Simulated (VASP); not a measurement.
# Al6N (P-62m) in VASP: single point with PBE

Aim: the single point of Al6N with PBE.

Everything below comes from runs of VASP 6.6.1. Logs are shortened: lines on timing, memory, paths and dates and some standing lists are left out, and cuts for length are marked.

## (1) The cell of the first run

Symmetry: P-62m, No. 189, hexagonal system. The conventional cell has a = 4.789 Å, b = 4.789 Å, c = 5.669 Å, α = 90.00°, β = 90.00°, γ = 120.00°. Within 2.9 Å of Al (site symmetry m) lie 1 N at 2.11 Å and 8 Al at 2.73 to 2.88 Å. N (site symmetry -62m) has 6 Al at 2.11 Å within 2.8 Å.

The cell was generated, and may not be a known phase.

## (2) Single point, PBE

INCAR reads:

```
  PREC = Accurate
  ENCUT = 600
  EDIFF = 1E-6
  ISMEAR = 0
  SIGMA = 0.2
  LREAL = False
  LASPH = True
  NELM = 120
  ALGO = Normal
  ISIF = 2
  LWAVE = False
  LCHARG = False
  GGA = PE
  NBANDS = 20
  GGA_COMPAT = False
```

KPOINTS reads:

```
Automatic mesh
0
Gamma
  4 4 2
```

POSCAR reads:

```
Al6N
1.0
    4.7888913918      0.0000000032      0.0000000000
   -2.3944456987      4.1473015996      0.0000000000
    0.0000000000      0.0000000000      5.6687806522
Al N
6 1
Direct
    0.3291914436      0.0000000000      0.2537327416
    0.0000000000      0.3291914436      0.2537327416
    0.6708085564      0.6708085564      0.2537327416
    0.3291914436      0.0000000000      0.7462672584
    0.0000000000      0.3291914436      0.7462672584
    0.6708085564      0.6708085564      0.7462672584
    0.0000000000      0.0000000000      0.5000000000
```

Potentials or basis: VASP PAW PBE potentials, release 64 (Al, N).

Command:

```sh
> cat potpaw_PBE.64/Al/POTCAR potpaw_PBE.64/N/POTCAR > POTCAR
> mpirun -np 1 vasp_std > vasp.out
```

OUTCAR:

```text
PREC = Accurate
   ENCUT = 600
   EDIFF = 1E-6
   ISMEAR = 0
   LREAL = False
   LASPH = True
   NELM = 120
   ISIF = 2
   GGA = PE

 ion  position               nearest neighbor table
   1  0.329  0.000  0.254-   7 2.11   3 2.73   2 2.73   3 2.78   2 2.78   2 2.78   3 2.78   4 2.79
                             4 2.88
   2  0.000  0.329  0.254-   7 2.11   3 2.73   1 2.73   1 2.78   3 2.78   1 2.78   3 2.78   5 2.79
                             5 2.88
   3  0.671  0.671  0.254-   7 2.11   2 2.73   1 2.73   1 2.78   2 2.78   2 2.78   1 2.78   6 2.79
                             6 2.88
   4  0.329  0.000  0.746-   7 2.11   6 2.73   5 2.73   6 2.78   5 2.78   5 2.78   6 2.78   1 2.79
                             1 2.88
   5  0.000  0.329  0.746-   7 2.11   6 2.73   4 2.73   4 2.78   6 2.78   4 2.78   6 2.78   2 2.79
                             2 2.88
   6  0.671  0.671  0.746-   7 2.11   5 2.73   4 2.73   4 2.78   5 2.78   5 2.78   4 2.78   3 2.79
                             3 2.88
   7  0.000  0.000  0.500-   3 2.11   6 2.11   5 2.11   2 2.11   1 2.11   4 2.11

  LATTYP: Found a hexagonal cell.
 ALAT       =     4.7888913918
 C/A-ratio  =     1.1837354804

  Lattice vectors:

 A1 = (   4.7888913918,   0.0000000032,   0.0000000000)
 A2 = (  -2.3944456987,   4.1473015996,   0.0000000000)
 A3 = (   0.0000000000,   0.0000000000,   5.6687806522)

Analysis of symmetry for initial positions (statically):
=====================================================================
 Subroutine PRICEL returns:
 Original cell was already a primitive cell.

 Routine SETGRP: Setting up the symmetry group for a
 hexagonal supercell.

 Subroutine GETGRP returns: Found 12 space group operations
 (whereof 12 operations were pure point group operations)
 out of a pool of 24 trial point group operations.

The static configuration has the point symmetry D_3h.

Analysis of symmetry for dynamics (positions and initial velocities):
=====================================================================
 Subroutine PRICEL returns:
 Original cell was already a primitive cell.

 Routine SETGRP: Setting up the symmetry group for a
 hexagonal supercell.

 Subroutine GETGRP returns: Found 12 space group operations
 (whereof 12 operations were pure point group operations)
 out of a pool of 24 trial point group operations.

The dynamic configuration has the point symmetry D_3h.

 Subroutine INISYM returns: Found 12 space group operations
 (whereof 12 operations are pure point group operations),
 and found     1 'primitive' translations

----------------------------------------------------------------------------------------

                                     Primitive cell

  volume of cell :     112.5875

  direct lattice vectors                    reciprocal lattice vectors
     4.788891392  0.000000003  0.000000000     0.208816596  0.120560318  0.000000000
    -2.394445699  4.147301600  0.000000000    -0.000000000  0.241120636  0.000000000
     0.000000000  0.000000000  5.668780652     0.000000000  0.000000000  0.176404779

  length of vectors
     4.788891392  4.788891392  5.668780652     0.241120636  0.241120636  0.176404779

  position of ions in fractional coordinates (direct lattice)
     0.329191444  0.000000000  0.253732742
     0.000000000  0.329191444  0.253732742
     0.670808556  0.670808556  0.253732742
     0.329191444  0.000000000  0.746267258
     0.000000000  0.329191444  0.746267258
     0.670808556  0.670808556  0.746267258
     0.000000000  0.000000000  0.500000000

  ion indices of the primitive-cell ions
   primitive index   ion index
                 1           1
                 2           2
                 3           3
                 4           4
                 5           5
                 6           6
                 7           7

----------------------------------------------------------------------------------------

 KPOINTS: Automatic mesh

Automatic generation of k-mesh.
 Grid dimensions read from file:
 generate k-points for:    4    4    2

 Generating k-lattice:

  Cartesian coordinates                     Fractional coordinates (reciprocal lattice)
     0.052204149  0.030140080  0.000000000     0.250000000  0.000000000  0.000000000
    -0.000000000  0.060280159  0.000000000     0.000000000  0.250000000  0.000000000
     0.000000000  0.000000000  0.088202390     0.000000000  0.000000000  0.500000000

  Length of vectors
     0.060280159  0.060280159  0.088202390

  Shift w.r.t. Gamma in fractional coordinates (k-lattice)
     0.000000000  0.000000000  0.000000000

 Subroutine IBZKPT returns following result:
 ===========================================

 Found      8 irreducible k-points:

 Following reciprocal coordinates:
            Coordinates               Weight
  0.000000  0.000000  0.000000      1.000000
  0.250000  0.000000  0.000000      6.000000
  0.500000  0.000000  0.000000      3.000000
  0.250000  0.250000  0.000000      6.000000
  0.000000  0.000000  0.500000      1.000000
  0.250000  0.000000  0.500000      6.000000
  0.500000  0.000000  0.500000      3.000000
  0.250000  0.250000  0.500000      6.000000
   k-points           NKPTS =      8   k-points in BZ     NKDIM =      8   number of bands    NBANDS=     20
   number of dos      NEDOS =    301   number of ions     NIONS =      7
   total plane-waves  NPLWV =  76800
   dimension x,y,z NGX =    40 NGY =   40 NGZ =   48
   dimension x,y,z NGXF=    80 NGYF=   80 NGZF=   96
   ions per type =               6   1
   NGX,Y,Z   is equivalent  to a cutoff of  13.89, 13.89, 14.08 a.u.
   NGXF,Y,Z  is equivalent  to a cutoff of  27.77, 27.77, 28.15 a.u.
 SYSTEM =  unknown system
   PREC   = accura    normal or accurate (medium, high low for compatibility)
   ISTART =      0    job   : 0-new  1-cont  2-samecut
   ICHARG =      2    charge: 1-file 2-atom 10-const
   ISPIN  =      1    spin polarized calculation?
   LNONCOLLINEAR =      F non collinear calculations
   LSORBIT =      F    spin-orbit coupling
   LASPH  =      T    aspherical Exc in radial PAW
   ENCUT  =  600.0 eV  44.10 Ry    6.64 a.u.   9.56  9.56 11.32*2*pi/ulx,y,z
   NELM   =    120;   NELMIN=  2; NELMDL= -5     # of ELM steps
   EDIFF  = 0.1E-05   stopping-criterion for ELM
   LREAL  =      F    real-space projection
   EDIFFG = 0.1E-04   stopping-criterion for IOM
   NSW    =      0    number of steps for IOM
   IBRION =     -1    ionic relax: 0-MD 1-quasi-New 2-CG
   NFREE  =      0    steps in history (QN), initial steepest desc. (CG)
   ISIF   =      2    stress and relaxation
   ISYM   =      2    0-nonsym 1-usesym 2-fastsym
   POTIM  = 0.5000    time-step for ionic-motion
   TEBEG  =    0.0;   TEEND  =   0.0 temperature during run
   PSTRESS=    0.0 pullay stress
   NELECT =      23.0000    total number of electrons
   NUPDOWN=      -1.0000    fix difference up-down
   EMIN   =  10.00;   EMAX   =-10.00  energy-range for DOS
   EFERMI =   0.00;   METHOD = LEGACY
   ISMEAR =     0;   SIGMA  =   0.20  broadening in eV -4-tet -1-fermi 0-gaus
   EFERMI_NEDOS =   21; number of points for ismear=-14 and -15
   IALGO  =     38    algorithm
   IMIX   =      4    mixing-type and parameters
     AMIX     =   0.40;   BMIX     =  1.00
     AMIX_MAG =   1.60;   BMIX_MAG =  1.00
  volume/ion in A,a.u.               =      16.08       108.54
  Fermi-wavevector in a.u.,A,eV,Ry     =   0.964171  1.822019 12.648323  0.929626
  Thomas-Fermi vector in A             =   2.093779
   LORBIT       =      0    0 simple, 1 ext, 2 COOP (PROOUT), +10 PAW based schemes
   GGA     = PE    functional components
   LHFCALC =     F    Hartree Fock is set to
   AEXX    =    0.0000 exact exchange contribution
   IVDW    =     0    specifies the selected vdW correction
   LEPSILON=     F    determine dielectric tensor
   LRPA    =     F    only Hartree local field effects (RPA)
 non-spin polarized calculation
 Gauss-broadening in eV      SIGMA  =   0.20
  energy-cutoff  :      600.00
  volume of cell :      112.59
 maximum number of plane-waves:      3802
 NGX is ok and might be reduce to    40

 number of electron      22.9999999 magnetization

 Free energy of the ion-electron system (eV)
  ---------------------------------------------------
  ext. energy  EPLUGINS =         0.00000000
  ---------------------------------------------------
  free energy    TOTEN  =       -30.11781617 eV

  energy without entropy =      -30.07855690  energy(sigma->0) =      -30.09818654

 E-fermi :   7.4293     XC(G=0): -10.0310

 val. band max:        7.3954625814   @ k =   0.0000   0.0000   0.0000
 cond. band min:       7.6626108754   @ k =   0.2500   0.2500   0.0000
 fundamental gap:      0.2671482940
 Fermi energy:         7.4293456012

 k-point     1 :       0.0000    0.0000    0.0000
  band No.  band energies     occupation
      1      -9.0373      2.00000
      2      -1.6855      2.00000
      3      -1.0351      2.00000
      4       1.2856      2.00000
      5       1.2856      2.00000
      6       3.0536      2.00000
[... 12 lines left out ...]
     19      10.8009      0.00000
     20      10.8009      0.00000

 k-point     2 :       0.2500    0.0000    0.0000
  band No.  band energies     occupation
      1      -8.9687      2.00000
      2      -1.6394      2.00000
      3      -0.7207      2.00000
      4       0.8077      2.00000
      5       0.9981      2.00000
      6       3.0160      2.00000
[... 12 lines left out ...]
     19      11.3898      0.00000
     20      12.6727      0.00000

 k-point     3 :       0.5000    0.0000    0.0000
  band No.  band energies     occupation
      1      -8.8974      2.00000
      2      -1.6059      2.00000
      3      -0.2971      2.00000
      4       0.4829      2.00000
      5       0.7675      2.00000
      6       2.6315      2.00000
[... 12 lines left out ...]
     19      12.5903      0.00000
     20      13.5718      0.00000

 k-point     4 :       0.2500    0.2500    0.0000
  band No.  band energies     occupation
      1      -8.8979      2.00000
      2      -1.4316      2.00000
      3      -0.3149      2.00000
      4      -0.2686      2.00000
      5       1.3354      2.00000
      6       2.9747      2.00000
[... 12 lines left out ...]
     19      12.5494      0.00000
     20      12.9784      0.00000

 k-point     5 :       0.0000    0.0000    0.5000
  band No.  band energies     occupation
      1      -9.0069      2.00000
      2      -2.4642      2.00000
      3      -0.0207      2.00000
      4       1.3600      2.00000
      5       1.3600      2.00000
      6       1.9659      2.00000
[... 12 lines left out ...]
     19      11.0187      0.00000
     20      11.0187      0.00000

 k-point     6 :       0.2500    0.0000    0.5000
  band No.  band energies     occupation
      1      -8.9441      2.00000
      2      -2.0054      2.00000
      3      -0.6616      2.00000
      4       1.1183      2.00000
      5       1.4610      2.00000
      6       2.0600      2.00000
[... 12 lines left out ...]
     19      10.9223      0.00000
     20      12.5640      0.00000

 k-point     7 :       0.5000    0.0000    0.5000
  band No.  band energies     occupation
      1      -8.8790      2.00000
      2      -1.1455      2.00000
      3      -1.0608      2.00000
      4       0.2989      2.00000
      5       0.9127      2.00000
      6       2.1090      2.00000
[... 12 lines left out ...]
     19      12.2502      0.00000
     20      12.3366      0.00000

 k-point     8 :       0.2500    0.2500    0.5000
  band No.  band energies     occupation
      1      -8.8793      2.00000
      2      -1.2398      2.00000
      3      -0.8213      2.00000
      4       0.1326      2.00000
      5       0.8452      2.00000
      6       1.8643      2.00000
[... 12 lines left out ...]
     19      11.5632      0.00000
     20      11.9339      0.00000

------------------------ aborting loop because EDIFF is reached ----------------------------------------

  FORCE on cell =-STRESS in cart. coord.  units (eV):
  Direction    XX          YY          ZZ          XY          YZ          ZX
  --------------------------------------------------------------------------------------
  -------------------------------------------------------------------------------------
  Total        0.1809239      0.1809239      0.1732728     -0.0000000      0.0000000      0.0000000
  in kB        2.5746390      2.5746390      2.4657600     -0.0000000      0.0000000      0.0000000
  external PRESSURE =       2.5383460 kB  Pullay stress =       0.0000000 kB

 VOLUME and BASIS-vectors are now :
 -----------------------------------------------------------------------------
  energy-cutoff  :      600.00
  volume of cell :      112.59
      direct lattice vectors                 reciprocal lattice vectors
     4.788891392  0.000000003  0.000000000     0.208816596  0.120560318  0.000000000
    -2.394445699  4.147301600  0.000000000    -0.000000000  0.241120636  0.000000000
     0.000000000  0.000000000  5.668780652     0.000000000  0.000000000  0.176404779

 POSITION                                       TOTAL-FORCE (eV/Angst)
 -----------------------------------------------------------------------------------
      1.57646      0.00000      1.43836         0.036099      0.000000     -0.026684
     -0.78823      1.36526      1.43836        -0.018050      0.031263     -0.026684
      1.60621      2.78205      1.43836        -0.018050     -0.031263     -0.026684
      1.57646      0.00000      4.23043         0.036099      0.000000      0.026684
     -0.78823      1.36526      4.23043        -0.018050      0.031263      0.026684
      1.60621      2.78205      4.23043        -0.018050     -0.031263      0.026684
      0.00000      0.00000      2.83439        -0.000000     -0.000000      0.000000
 -----------------------------------------------------------------------------------
    total drift:                                0.000000      0.000000     -0.000000

  FREE ENERGIE OF THE ION-ELECTRON SYSTEM (eV)
  ---------------------------------------------------
  free  energy   TOTEN  =       -30.1178161749 eV

  energy  without entropy=      -30.0785568972  energy(sigma->0) =      -30.09818654
```

Wall time 44 s (1 thread of Intel Xeon (Emerald Rapids), shared host); peak memory 0.25 GiB.

What came out:

```
Free energy            : -30.1178 eV
Pressure               : 0.3 GPa
Largest force          : 0.045 eV/Å
Band gap on the k mesh : zero (an odd number of electrons rules out a gap without spin polarisation)
```

Forces in eV/Å, atoms in the order of the input:
```
Al   0.036  0.000 -0.027
Al  -0.018  0.031 -0.027
Al  -0.018 -0.031 -0.027
Al   0.036  0.000  0.027
Al  -0.018  0.031  0.027
Al  -0.018 -0.031  0.027
N    0.000  0.000  0.000
```

Levels at points of the mesh, in eV from the Fermi level:
| k point | band 9 | band 10 | band 11 | band 12 | band 13 | band 14 | band 15 | band 16 |
| --- | --- | --- | --- | --- | --- | --- | --- | --- |
| (0.00, 0.00, 0.00) | -2.21 | -2.17 | -0.03 | -0.03 | 0.27 | 0.39 | 0.39 | 0.72 |
| (0.50, 0.00, 0.00) | -2.47 | -2.02 | -0.90 | -0.45 | -0.43 | 2.04 | 2.11 | 2.92 |
| (0.00, 0.00, 0.50) | -1.31 | -1.31 | -1.30 | -1.06 | -0.97 | -0.81 | -0.69 | -0.69 |
| (0.50, 0.00, 0.50) | -2.88 | -1.94 | -1.34 | 0.41 | 1.41 | 2.05 | 2.23 | 3.34 |

Caveat: the k points lie up to 0.55 Å⁻¹ apart, too coarse for converged energies and pressures of a metal.

The gap in the log of VASP goes by the Fermi energy; the results here count the filled bands.